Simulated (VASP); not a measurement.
# Sc3GeB (P1) in VASP: notebook

Runs on Sc3GeB. Level: LDA. Tasks: single point.

Program: VASP 6.6.1. These are calculated values, not measurements. Logs are shortened: lines on timing, memory, paths and dates and some standing lists are left out, and cuts for length are marked.

## Step 1: The cell of the first run

The typed cell holds 5 atoms: a = 4.509 Å, b = 4.393 Å, c = 4.472 Å, α = 92.35°, β = 89.36°, γ = 92.33°.

## Step 2: Single point, LDA

INCAR reads:

```
ALGO = Normal
EDIFF = 1E-6
ENCUT = 500
GGA_COMPAT = False
ISIF = 2
ISMEAR = 1
LASPH = True
LCHARG = False
LREAL = False
LWAVE = False
NBANDS = 33
NELM = 120
PREC = Accurate
SIGMA = 0.0343
```

KPOINTS reads:

```
Automatic mesh
0
Gamma
  4 4 4
  0 0 0.5
```

POSCAR reads:

```
Sc3GeB
1.0
    4.5082629400     -0.0904131900      0.0241854900
   -0.0904131900      4.3910626300     -0.0906026200
    0.0241854900     -0.0906026200      4.4706571900
Sc Ge B
3 1 1
Direct
    0.9912280000      0.4783340000      0.4741960000
    0.5152160000      0.0088250000      0.4851400000
    0.4770670000      0.5044710000      0.0378240000
    0.0072930000      0.9654370000      0.9871540000
    0.5051320000      0.5223250000      0.5055320000
```

Potentials or basis: VASP PAW LDA potentials, release 64 (Sc_sv, Ge_d, B).

Run with:

```console
> cat potpaw_LDA.64/Sc_sv/POTCAR potpaw_LDA.64/Ge_d/POTCAR potpaw_LDA.64/B/POTCAR > POTCAR
> mpirun -np 1 vasp_std > vasp.out
```

OUTCAR:

```text
EDIFF = 1E-6
   ENCUT = 500
   ISIF = 2
   ISMEAR = 1
   LASPH = True
   LREAL = False
   NELM = 120
   PREC = Accurate

 ion  position               nearest neighbor table
   1  0.991  0.478  0.474-   5 2.21   5 2.32   2 2.92   3 2.92   3 3.06   4 3.07   4 3.07   4 3.11
                             2 3.20   2 3.23   2 3.25   3 3.35   3 3.41
   2  0.515  0.009  0.485-   5 2.14   5 2.26   1 2.92   3 2.92   3 3.03   4 3.13   1 3.20   1 3.23
                             3 3.23   1 3.25   3 3.38
   3  0.477  0.504  0.038-   5 2.09   5 2.39   1 2.92   2 2.92   4 3.01   2 3.03   1 3.06   4 3.08
                             4 3.12   2 3.23   1 3.35   2 3.38   1 3.41
   4  0.007  0.965  0.987-   3 3.01   1 3.07   1 3.07   3 3.08   1 3.11   3 3.12   2 3.13
   5  0.505  0.522  0.506-   3 2.09   2 2.14   1 2.21   2 2.26   1 2.32   3 2.39

  LATTYP: Found a triclinic cell.
 ALAT       =     4.5092343274
 B/A-ratio  =     1.4004390534
 C/A-ratio  =     0.9742070276
 COS(alpha) =     0.0000622171
 COS(beta)  =     0.0407298826
 COS(gamma) =     0.7061478850

  Lattice vectors:

 A1 = (  -4.5082629400,   0.0904131900,  -0.0241854900)
 A2 = (  -4.4840774500,  -0.0001894300,   4.4464717000)
 A3 = (  -0.0904131900,   4.3910626300,  -0.0906026200)

Analysis of symmetry for initial positions (statically):
=====================================================================
 Subroutine PRICEL returns:
 Original cell was already a primitive cell.

 Routine SETGRP: Setting up the symmetry group for a
 triclinic supercell.

 Subroutine GETGRP returns: Found  1 space group operations
 (whereof  1 operations were pure point group operations)
 out of a pool of  2 trial point group operations.

The static configuration has the point symmetry C_1 .

Analysis of symmetry for dynamics (positions and initial velocities):
=====================================================================
 Subroutine PRICEL returns:
 Original cell was already a primitive cell.

 Routine SETGRP: Setting up the symmetry group for a
 triclinic supercell.

 Subroutine GETGRP returns: Found  1 space group operations
 (whereof  1 operations were pure point group operations)
 out of a pool of  2 trial point group operations.

The dynamic configuration has the point symmetry C_1 .

 Subroutine INISYM returns: Found  1 space group operations
 (whereof  1 operations are pure point group operations),
 and found     1 'primitive' translations

----------------------------------------------------------------------------------------

                                     Primitive cell

  volume of cell :      88.4257

  direct lattice vectors                    reciprocal lattice vectors
     4.508262940 -0.090413190  0.024185490     0.221912047  0.004546361 -0.001108369
    -0.090413190  4.391062630 -0.090602620     0.004546361  0.227923719  0.004594521
     0.024185490 -0.090602620  4.470657190    -0.001108369  0.004594521  0.223779869

  length of vectors
     4.509234327  4.392927771  4.471640581     0.221961381  0.228015352  0.223829775

  position of ions in fractional coordinates (direct lattice)
     0.991228000  0.478334000  0.474196000
     0.515216000  0.008825000  0.485140000
     0.477067000  0.504471000  0.037824000
     0.007293000  0.965437000  0.987154000
     0.505132000  0.522325000  0.505532000

  ion indices of the primitive-cell ions
   primitive index   ion index
                 1           1
                 2           2
                 3           3
                 4           4
                 5           5

----------------------------------------------------------------------------------------

 KPOINTS: Automatic mesh

Automatic generation of k-mesh.
 Grid dimensions read from file:
 generate k-points for:    4    4    4

 Generating k-lattice:

  Cartesian coordinates                     Fractional coordinates (reciprocal lattice)
     0.055478012  0.001136590 -0.000277092     0.250000000 -0.000000000  0.000000000
     0.001136590  0.056980930  0.001148630     0.000000000  0.250000000 -0.000000000
    -0.000277092  0.001148630  0.055944967     0.000000000  0.000000000  0.250000000

  Length of vectors
     0.055490345  0.057003838  0.055957444

  Shift w.r.t. Gamma in fractional coordinates (k-lattice)
     0.000000000  0.000000000  0.500000000

 Subroutine IBZKPT returns following result:
 ===========================================

 Found     32 irreducible k-points:

 Following reciprocal coordinates:
            Coordinates               Weight
 -0.000000  0.000000  0.125000      2.000000
  0.250000 -0.000000  0.125000      2.000000
  0.500000 -0.000000  0.125000      2.000000
 -0.250000  0.000000  0.125000      2.000000
 -0.000000  0.250000  0.125000      2.000000
  0.250000  0.250000  0.125000      2.000000
[... 16 lines left out ...]
  0.500000  0.250000  0.375000      2.000000
 -0.250000  0.250000  0.375000      2.000000
 [... further k-points ...]
   k-points           NKPTS =     32   k-points in BZ     NKDIM =     32   number of bands    NBANDS=     33
   number of dos      NEDOS =    301   number of ions     NIONS =      5
   total plane-waves  NPLWV =  41472
   dimension x,y,z NGX =    36 NGY =   32 NGZ =   36
   dimension x,y,z NGXF=    72 NGYF=   64 NGZF=   72
   ions per type =               3   1   1
   NGX,Y,Z   is equivalent  to a cutoff of  13.27, 12.11, 13.38 a.u.
   NGXF,Y,Z  is equivalent  to a cutoff of  26.54, 24.22, 26.77 a.u.
 SYSTEM =  unknown system
   PREC   = accura    normal or accurate (medium, high low for compatibility)
   ISTART =      0    job   : 0-new  1-cont  2-samecut
   ICHARG =      2    charge: 1-file 2-atom 10-const
   ISPIN  =      1    spin polarized calculation?
   LNONCOLLINEAR =      F non collinear calculations
   LSORBIT =      F    spin-orbit coupling
   LASPH  =      T    aspherical Exc in radial PAW
   ENCUT  =  500.0 eV  36.75 Ry    6.06 a.u.   8.22  8.01  8.15*2*pi/ulx,y,z
   NELM   =    120;   NELMIN=  2; NELMDL= -5     # of ELM steps
   EDIFF  = 0.1E-05   stopping-criterion for ELM
   LREAL  =      F    real-space projection
   EDIFFG = 0.1E-04   stopping-criterion for IOM
   NSW    =      0    number of steps for IOM
   IBRION =     -1    ionic relax: 0-MD 1-quasi-New 2-CG
   NFREE  =      0    steps in history (QN), initial steepest desc. (CG)
   ISIF   =      2    stress and relaxation
   ISYM   =      2    0-nonsym 1-usesym 2-fastsym
   POTIM  = 0.5000    time-step for ionic-motion
   TEBEG  =    0.0;   TEEND  =   0.0 temperature during run
   PSTRESS=    0.0 pullay stress
   NELECT =      50.0000    total number of electrons
   NUPDOWN=      -1.0000    fix difference up-down
   EMIN   =  10.00;   EMAX   =-10.00  energy-range for DOS
   EFERMI =   0.00;   METHOD = LEGACY
   ISMEAR =     1;   SIGMA  =   0.03  broadening in eV -4-tet -1-fermi 0-gaus
   EFERMI_NEDOS =   21; number of points for ismear=-14 and -15
   IALGO  =     38    algorithm
   IMIX   =      4    mixing-type and parameters
     AMIX     =   0.40;   BMIX     =  1.00
     AMIX_MAG =   1.60;   BMIX_MAG =  1.00
  volume/ion in A,a.u.               =      17.69       119.35
  Fermi-wavevector in a.u.,A,eV,Ry     =   1.353751  2.558218 24.934591  1.832641
  Thomas-Fermi vector in A             =   2.480980
   LORBIT       =      0    0 simple, 1 ext, 2 COOP (PROOUT), +10 PAW based schemes
   GGA     = CA    functional components
   LHFCALC =     F    Hartree Fock is set to
   AEXX    =    0.0000 exact exchange contribution
   IVDW    =     0    specifies the selected vdW correction
   LEPSILON=     F    determine dielectric tensor
   LRPA    =     F    only Hartree local field effects (RPA)
 non-spin polarized calculation
 Methfessel and Paxton  Order N= 1 SIGMA  =   0.03
  energy-cutoff  :      500.00
  volume of cell :       88.43
 maximum number of plane-waves:      2258
 NGX is ok and might be reduce to    36
   NGX = 17   NGY = 15   NGZ = 17

 number of electron      50.0000009 magnetization

 Free energy of the ion-electron system (eV)
  ---------------------------------------------------
  ext. energy  EPLUGINS =         0.00000000
  ---------------------------------------------------
  free energy    TOTEN  =       -34.95796380 eV

  energy without entropy =      -34.95783516  energy(sigma->0) =      -34.95792092

 E-fermi :   4.6427     XC(G=0): -11.0196

 val. band max:        4.6206775710   @ k =  -0.2500   0.0000   0.1250
 cond. band min:       4.6608881677   @ k =  -0.0000   0.0000   0.1250
 fundamental gap:      0.0402105968
 Fermi energy:         4.6426528330

 k-point     1 :      -0.0000    0.0000    0.1250
  band No.  band energies     occupation
      1     -43.6322      2.00000
      2     -43.4948      2.00000
      3     -43.4344      2.00000
      4     -22.8890      2.00000
      5     -22.7860      2.00000
      6     -22.7631      2.00000
[... 25 lines left out ...]
     32       7.4986      0.00000
     33       7.8775      0.00000

 k-point     2 :       0.2500   -0.0000    0.1250
  band No.  band energies     occupation
      1     -43.6208      2.00000
      2     -43.5069      2.00000
      3     -43.4338      2.00000
      4     -22.8606      2.00000
      5     -22.7640      2.00000
      6     -22.7254      2.00000
[... 25 lines left out ...]
     32       7.8218      0.00000
     33       8.1807      0.00000

 k-point     3 :       0.5000   -0.0000    0.1250
  band No.  band energies     occupation
      1     -43.6055      2.00000
      2     -43.5227      2.00000
      3     -43.4332      2.00000
      4     -22.7857      2.00000
      5     -22.7451      2.00000
      6     -22.7273      2.00000
[... 25 lines left out ...]
     32       7.4536      0.00000
     33       8.1170      0.00000

 k-point     4 :      -0.2500    0.0000    0.1250
  band No.  band energies     occupation
      1     -43.6202      2.00000
      2     -43.5075      2.00000
      3     -43.4337      2.00000
      4     -22.8338      2.00000
      5     -22.7829      2.00000
      6     -22.7287      2.00000
[... 25 lines left out ...]
     32       7.7421      0.00000
     33       8.1143      0.00000

 k-point     5 :      -0.0000    0.2500    0.1250
  band No.  band energies     occupation
      1     -43.6238      2.00000
      2     -43.4926      2.00000
      3     -43.4451      2.00000
      4     -22.8367      2.00000
      5     -22.7763      2.00000
      6     -22.7314      2.00000
[... 604 lines left out ...]
 k-point    22 :       0.2500    0.2500    0.3750
  band No.  band energies     occupation
      1     -43.6102      2.00000
      2     -43.4968      2.00000
      3     -43.4541      2.00000
      4     -22.8239      2.00000
      5     -22.7726      2.00000
      6     -22.7358      2.00000
[... 25 lines left out ...]
     32       7.3668      0.00000
     33       7.6884      0.00000

 k-point    23 :       0.5000    0.2500    0.3750
  band No.  band energies     occupation
      1     -43.6051      2.00000
      2     -43.5002      2.00000
      3     -43.4556      2.00000
      4     -22.8691      2.00000
      5     -22.8140      2.00000
      6     -22.7678      2.00000
[... 25 lines left out ...]
     32       7.6038      0.00000
     33       7.7735      0.00000

 k-point    24 :      -0.2500    0.2500    0.3750
  band No.  band energies     occupation
      1     -43.6132      2.00000
      2     -43.4915      2.00000
      3     -43.4564      2.00000
      4     -22.8803      2.00000
      5     -22.7943      2.00000
      6     -22.7222      2.00000
[... 25 lines left out ...]
     32       7.4835      0.00000
     33       7.8668      0.00000

 [... further k-points ...]

------------------------ aborting loop because EDIFF is reached ----------------------------------------

  FORCE on cell =-STRESS in cart. coord.  units (eV):
  Direction    XX          YY          ZZ          XY          YZ          ZX
  --------------------------------------------------------------------------------------
  -------------------------------------------------------------------------------------
  Total        0.1738253      3.4162149      1.1191088      1.2937470      1.1973905     -0.2669294
  in kB        3.1495250     61.8980952     20.2770335     23.4412871     21.6954130     -4.8364709
  external PRESSURE =      28.4415512 kB  Pullay stress =       0.0000000 kB

 VOLUME and BASIS-vectors are now :
 -----------------------------------------------------------------------------
  energy-cutoff  :      500.00
  volume of cell :       88.43
      direct lattice vectors                 reciprocal lattice vectors
     4.508262940 -0.090413190  0.024185490     0.221912047  0.004546361 -0.001108369
    -0.090413190  4.391062630 -0.090602620     0.004546361  0.227923719  0.004594521
     0.024185490 -0.090602620  4.470657190    -0.001108369  0.004594521  0.223779869

 POSITION                                       TOTAL-FORCE (eV/Angst)
 -----------------------------------------------------------------------------------
      4.43694      1.96781      2.10060         0.569569      0.530962      0.871864
      2.33366     -0.05179      2.18056        -0.318381      0.084542      0.774317
      2.10605      2.16860      0.13493         0.219730     -0.086724     -2.949395
     -0.03053      4.14920      4.32593        -0.063461      0.405060      0.222528
      2.24227      2.20209      2.22495        -0.407458     -0.933839      1.080687
 -----------------------------------------------------------------------------------
    total drift:                               -0.000543      0.000680      0.000050

  FREE ENERGIE OF THE ION-ELECTRON SYSTEM (eV)
  ---------------------------------------------------
  free  energy   TOTEN  =       -34.9579638024 eV

  energy  without entropy=      -34.9578351557  energy(sigma->0) =      -34.95792092
```

Wall time 1.9 min (1 thread of Intel Xeon 8481C, shared host); peak memory 0.21 GiB.

Results:

| Quantity | Value |
| --- | --- |
| Free energy | -34.9580 eV |
| Pressure | 2.8 GPa |
| Largest force | 2.959 eV/Å |
| Band gap on the k mesh | 0.04 eV (least direct gap 0.16 eV) |

Forces on the atoms (eV/Å):
```
Sc   0.570  0.531  0.872
Sc  -0.318  0.085  0.774
Sc   0.220 -0.087 -2.949
Ge  -0.063  0.405  0.223
B   -0.407 -0.934  1.081
```

Levels at points of the mesh, in eV from the valence-band top:
```tsv
k point	band 23	band 24	band 25	band 26	band 27	band 28
(0.00, 0.00, 0.12)	-0.33	-0.24	-0.12	0.04	0.18	1.48
```

Caveat: the stress differs along the axes, from 0 to 6 GPa; a shifted mesh leaves out Γ, where band edges can lie; forces of over 1 eV/Å act on the atoms, so gaps and moduli don't describe the material at rest. A k mesh can miss the band edges.

## Step 3: Single point, LDA

INCAR reads:

```
SYSTEM = Sc3GeB
PREC = Accurate
ENCUT = 500
EDIFF = 1E-6
ISMEAR = 1
SIGMA = 0.0343
LREAL = .FALSE.
LASPH = .TRUE.
NELM = 120
ALGO = Normal
ISIF = 2
LWAVE = .FALSE.
LCHARG = .FALSE.
GGA = CA
NBANDS = 33
GGA_COMPAT = .FALSE.
```

KPOINTS is that of step 2.

POSCAR is that of step 2.

Potentials or basis: VASP PAW LDA potentials, release 64 (Sc_sv, Ge_d, B).

Run with:

```console
> cat potpaw_LDA.64/Sc_sv/POTCAR potpaw_LDA.64/Ge_d/POTCAR potpaw_LDA.64/B/POTCAR > POTCAR
> mpirun -np 1 vasp_std > vasp.out
```

Run time: 2 min. Hardware: 1 thread of Intel Xeon 8481C, shared host; peak memory 0.21 GiB.

The run converged. Its results:

```yaml
Free_energy: -34.9580 eV
Pressure: 2.8 GPa
Largest_force: 2.959 eV/Å
Band_gap_on_the_k_mesh: 0.04 eV (least direct gap 0.16 eV)
```

Forces on the atoms (eV/Å):
```
Sc   0.570  0.531  0.872
Sc  -0.318  0.085  0.774
Sc   0.220 -0.087 -2.949
Ge  -0.063  0.405  0.223
B   -0.407 -0.934  1.081
```

Stress tensor (GPa, compression positive):
```
 0.31  2.34 -0.48
 2.34  6.19  2.17
-0.48  2.17  2.03
```

Levels at points of the mesh, in eV from the valence-band top:
```
           k point  band 22  band 23  band 24  band 25  band 26  band 27  band 28  band 29
(0.00, 0.00, 0.12)    -0.71    -0.33    -0.24    -0.12     0.04     0.18     1.48     1.93
```

Caveat: the stress differs along the axes, from 0 to 6 GPa; a shifted mesh leaves out Γ, where band edges can lie; forces of over 1 eV/Å act on the atoms, so gaps and moduli don't describe the material at rest. A k mesh can miss the band edges.
